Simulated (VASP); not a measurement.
## Ti2Be: relaxation of cell and atoms with PBE

Crystal: Ti2Be.

```xyz
3
Lattice="1.5359 0.8867 4.6388 -1.5359 0.8867 4.6388 0.0000 -1.7735 4.6388" Properties=species:S:1:pos:R:3 pbc="T T T"
Ti    0.0000    0.0000   10.4373
Ti    0.0000    0.0000    3.4791
Be    0.0000    0.0000    0.0000
```

```yaml
Program: VASP 6.6.1
Task: relaxation of cell and atoms
Functional: PBE
Potentials_or_basis: VASP PAW PBE potentials, release 64 (Ti_sv, Be)
Cutoff: 600 eV
k_mesh: 6 × 6 × 6
Occupations: gaussian, width 0.1 eV
Spin: no spin polarisation
Dipole_correction: no
Further_INCAR_settings: ALGO = Normal; EDIFF = 1e-06; IBRION = 2; EDIFFG = -0.04; NSW = 90; ISIF = 3
```

| Property | Result |
| --- | --- |
| Relaxed volume | 15.04 Å³/atom |
| Relaxed cell | a = 6.396 Å, b = 6.396 Å, c = 6.396 Å, α = 26.26°, β = 26.26°, γ = 26.26° |
| Space group after relaxing (to 0.1 Å) | R-3m (No. 166) |
| Energy gained by relaxing | 698.5 meV/atom |
| Ionic steps | 17 |
| Pressure after relaxing | 0.0 GPa |
| Largest force after relaxing | 0.021 eV/Å |
| Band gap on the k mesh | zero (bands 13 and 14 overlap by 1.44 eV) |

Forces on the atoms (eV/Å):
```
Ti   0.000  0.000 -0.021
Ti   0.000  0.000  0.021
Be   0.000  0.000  0.000
```

Stress tensor (GPa, compression positive):
```
-0.04  0.00  0.00
 0.00 -0.04  0.00
 0.00  0.00  0.05
```

The path:
```csv
step,energy change (eV),largest force (eV/Å),pressure (GPa),volume (Å³)
1,0.0000,4.3254,39.09,37.91
2,-0.9992,0.1167,-15.31,57.46
3,-1.5375,0.8711,-4.24,48.55
4,-1.5390,0.9335,-3.56,48.21
5,-1.5389,0.9750,-3.08,47.99
6,-1.7086,0.5457,-1.65,46.66
7,-1.8431,0.0728,1.97,44.66
8,-1.8597,0.3242,4.48,43.67
9,-1.9933,0.1557,0.34,45.13
10,-2.0279,0.0368,-6.05,48.08
11,-2.0628,0.0753,-3.49,46.76
12,-2.0884,0.0503,0.17,45.09
13,-2.0931,0.0519,-0.94,45.54
14,-2.0931,0.0523,-1.00,45.57
15,-2.0950,0.0580,0.24,45.06
16,-2.0951,0.0571,-0.04,45.17
17,-2.0954,0.0213,-0.01,45.13
```

Final structure:
```
Ti Be
1.0
     1.45279    0.83877    6.17226
    -1.45279    0.83877    6.17226
     0.00000   -1.67754    6.17226
Ti Be
2 1
Direct
  0.77296 0.77296 0.77296
  0.22704 0.22704 0.22704
  0.00000 0.00000 0.00000
```

Levels at points of the mesh, in eV from the Fermi level:
```csv
k point,band 11,band 12,band 13,band 14,band 15,band 16
"(0.00, 0.00, 0.00)",-3.00,0.21,0.75,0.79,0.79,1.03
"(0.50, 0.00, 0.00)",-2.35,-1.73,-1.14,0.70,1.10,1.11
"(0.50, 0.50, 0.00)",-1.59,-1.36,-0.40,0.53,0.83,1.22
"(0.50, 0.50, 0.50)",-2.05,0.63,0.86,0.86,0.91,1.04
```

Run time: 27 min on 1 thread of Oxide Virtual Turin-like Processor, with other jobs on the host, peak memory 0.21 GiB.

Caveat: the k points lie up to 0.42 Å⁻¹ apart in the final cell, too coarse for converged energies and pressures of a metal; the volume moved by over 15 % at a fixed basis, so the end points are rough.
